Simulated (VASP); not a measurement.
Set up this calculation in VASP 6.6.1, as the native input.

```
Task                   : single point
Functional             : PBE
Potentials or basis    : VASP PAW PBE potentials, release 64 (Sn_d, Zn, S)
Cutoff                 : 400 eV
k mesh                 : 2 × 2 × 2, shifted
Occupations            : fermi-dirac, width 0.01 eV
Spin                   : no spin polarisation
Dipole correction      : no
Further INCAR settings : LREAL = Auto; ALGO = Normal; EDIFF = 1e-06; NBANDS = 160
```

The structure of Zn14SnS16 (a cell with a defect) lies in POSCAR:

```
Zn14SnS16
1.0
   -5.4436607500      5.4436607500     -5.4436607500
    5.4436607500      5.4436607500      5.4436607500
    5.4436607500     -5.4436607500     -5.4436607500
Sn Zn S
1 14 16
Direct
    0.0067165600      0.0052143600      0.0067657500
    0.0103088600      0.2744243900      0.7586278100
   -0.0025766200      0.5004175900      0.4880747500
   -0.0020032100      0.7406014300      0.2628030500
    0.2606575700      0.0002133900      0.7507169200
    0.2490952400      0.2482338100      0.5017785300
    0.2627605000      0.7406104300     -0.0019855000
    0.5015165600     -0.0081681500      0.5015601200
    0.5017244400      0.2481647100      0.2490994200
    0.4879975900      0.5003645400     -0.0025693500
    0.4901891700      0.7405151900      0.7299125200
    0.7506951600      0.0002026700      0.2606979800
    0.7586037600      0.2744436200      0.0103286100
    0.7384090800      0.4898777400      0.7384518500
    0.7298486800      0.7404488300      0.4901654600
    0.0007590400      0.0014967600      0.7434308400
    0.0001209300      0.2517822800      0.4994186400
    0.0112238600      0.5008501700      0.2504302300
   -0.0005344300      0.7405663500     -0.0005279400
    0.2501313600     -0.0003564900      0.4998093500
    0.2581058700      0.2641595500      0.2581059500
    0.2503884000      0.5008619600      0.0112394000
    0.2492761300      0.7489597600      0.7482347700
    0.4997736700     -0.0003910000      0.2501743400
    0.4993826900      0.2517606600      0.0001484200
    0.4985254500      0.5001061800      0.7490005600
    0.4902897000      0.7421362700      0.4903236900
    0.7433931200      0.0015220800      0.0008078500
    0.7497910400      0.2506870700      0.7498189100
    0.7489316000      0.5000517800      0.4985403900
    0.7482051900      0.7489226800      0.2492739100
```

These files were run (other wordings do the same):

INCAR

```
SYSTEM = Zn14SnS16
PREC = Accurate ; ENCUT = 400
EDIFF = 1E-6 ; ISMEAR = -1
SIGMA = 0.01 ; LREAL = Auto
LASPH = .True. ; NELM = 120
ALGO = Normal ; ISIF = 2
LWAVE = .False. ; LCHARG = .False.
GGA = PE ; NBANDS = 160
GGA_COMPAT = .False.
```

KPOINTS

```
Automatic mesh
0
Gamma
  2 2 2
  0.5 0.5 0.5
```

Potentials or basis: VASP PAW PBE potentials, release 64 (Sn_d, Zn, S).

The run is started by

```sh
$ cat potpaw_PBE.64/Sn_d/POTCAR potpaw_PBE.64/Zn/POTCAR potpaw_PBE.64/S/POTCAR > POTCAR
$ mpirun -np 1 vasp_std > vasp.out
```

Results of the run:

The pressure is 0.4 GPa and the largest force is 0.076 eV/Å. The band gap on the k mesh is 1.78 eV.

Caveat: spin-orbit coupling is left out, which moves the levels of the heavy elements.

It took 25 min on 1 thread of Intel Xeon 8259CL, on a shared host, peak memory 0.66 GiB.
